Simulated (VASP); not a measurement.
A run of VASP 6.6.1:

File POSCAR:

```
SnSe2
1.0
    3.8735452534      0.0000000000      0.0000000000
   -1.9367726267      3.3545885921      0.0000000000
    0.0000000000      0.0000000000     30.0650267632
Sn Se
1 2
Direct
    0.0000000000      0.0000000000      0.2993511388
    0.3333333333      0.6666666667      0.3512948420
    0.6666666667      0.3333333333      0.2474074356
```

The input INCAR.step1:

```
PREC = Accurate
ENCUT = 440
ISMEAR = -1
SIGMA = 0.02
LREAL = F
LASPH = T
NELM = 200
MAGMOM = 0 0 0 0 0 0 0 0 0
LSORBIT = T
GGA_COMPAT = F
LDIPOL = T
IDIPOL = 3
DIPOL = 0.5 0.5 0.299
NBANDS = 39
GGA = PE
ALGO = Normal
EDIFF = 1E-5
LWAVE = T
LCHARG = F
NELMDL = -8
```

INCAR.step2

```
PREC = Accurate
ENCUT = 440
EDIFF = 1E-6
ISMEAR = -1
SIGMA = 0.02
LREAL = F
LASPH = T
NELM = 200
ALGO = Normal
ISIF = 2
LWAVE = F
LCHARG = F
MAGMOM = 0 0 0 0 0 0 0 0 0
LORBIT = 11
LSORBIT = T
GGA_COMPAT = F
LORBMOM = T
LDIPOL = T
IDIPOL = 3
DIPOL = 0.5 0.5 0.299
METAGGA = R2SCAN
LMIXTAU = T
NBANDS = 39
ISTART = 1
```

File KPOINTS:

```
Automatic mesh
0
Gamma
  12 12 1
```

Potentials or basis: VASP PAW PBE potentials, release 64 (Sn_d, Se).

Run with:

```bash
$ cat potpaw_PBE.64/Sn_d/POTCAR potpaw_PBE.64/Se/POTCAR > POTCAR
$ cp INCAR.step1 INCAR
$ mpirun -np 1 vasp_ncl > vasp.out
$ cp INCAR.step2 INCAR
$ mpirun -np 1 vasp_ncl > vasp.out
```

Hardware: 1 thread of Intel(R) Xeon(R) 6975P-C (Granite Rapids) (shared host).

Q: Estimate the wall time of this run.

A: Run time: 68 min on 1 thread of Intel(R) Xeon(R) 6975P-C (Granite Rapids), on a shared host, peak memory 1.5 GiB. Counts: k points 19.
